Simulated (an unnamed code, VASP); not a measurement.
HfB2 in VASP and in the unnamed code

```
Hf B
1.0
     3.13634    0.00000    0.00000
    -1.56817    2.71615    0.00000
     0.00000    0.00000    3.48003
Hf B
1 2
Direct
  0.00000 0.00000 0.00000
  0.33333 0.66667 0.50000
  0.66667 0.33333 0.50000
```

Alike in both runs: functional r2SCAN; k mesh 21 × 21 × 16; occupations gaussian, width 0.1 eV; no spin polarisation.

The unnamed code relaxed the structure, and its values are those at the end. VASP's run is a single point on that final structure, the one shown.

|  | VASP | unnamed code |
| --- | --- | --- |
| version | VASP 6.6.1 | unnamed code |
| potentials or method | VASP PAW PBE potentials, release 64 (Hf_pv, B) | scalar-relativistic, plane waves, PAW |
| plane-wave cutoff (eV) | 520 | 600 |
| valence electrons in the cell | 16 | 32 |

The unnamed code gave:

```
gap on the k mesh at the Fermi level (eV) : none
pressure (GPa)                            : 0.0
```

Task: Estimate VASP's values.

Result: gap on the k mesh at the Fermi level (eV): none; pressure (GPa): -0.6.

VASP's potentials were made for PBE, not for r2SCAN. A gap of «none» marks a metal or a gap that the smearing closes. The functional is the same, so the differences come from potentials, cutoffs and numerics. VASP's potentials hold 16 valence electrons a cell and the unnamed code's 32, so a difference there can come from the potentials and not from the codes.

Spin-orbit coupling is off throughout.

How long it took:

- unnamed code: 66 s of wall time on 4 threads of an Arm Neoverse V1, started by `dft run input.yaml --threads 4 --pin off --max-ram 10240MiB --backend cpu --events-out ev --progress --plain --runs-dir out`.

Each time is that of a single run on a host shared with other jobs, which can slow it. The unnamed code's time covers its whole relaxation, of 5 steps. The unnamed code was a development build.
